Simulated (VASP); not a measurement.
Runs of VASP 6.6.1 on MnO (Manganosite). The structure is that of space group Fm-3m (No. 225), or close to it. The cells are those of the table. 

```csv
cell,gap on the mesh (eV),pressure (GPa)
"a = 2.920 Å, angles 60.0°, 2 atoms",none,(a)
"a = 2.861 Å, angles 60.0°, 2 atoms",none,12.2
"a = 2.881 Å, angles 60.0°, 2 atoms",none,6.2
"a = 2.939 Å, angles 60.0°, 2 atoms",none,-8.1
```

Alike in all rows: task single point; level PBE; potentials or basis VASP PAW PBE potentials, release 64 (Mn_pv, O); no spin polarisation; k mesh 14 × 14 × 14; cutoff (eV) 520; smearing gaussian 0.05 eV.

Estimate the missing entries.

(a) -3.8.

Caveats: an odd number of electrons without spin polarisation forces a metal; a magnetic or distorted state may lie lower; the run has no spin polarisation; semilocal functionals often make such compounds metallic where correlation or magnetic order opens a gap, which also shifts bond lengths.

A gap of «none» marks levels without a gap at the run's occupations.

Time and hardware: 4 timed runs behind this (PBE single point; inputs of 2 atoms) needed 25 to 36 s of wall time each, on one MPI rank of Intel Xeon 8259CL. Launch command: `mpirun -np 1 vasp_std > vasp.out`. The hosts were shared, so the times are rough.
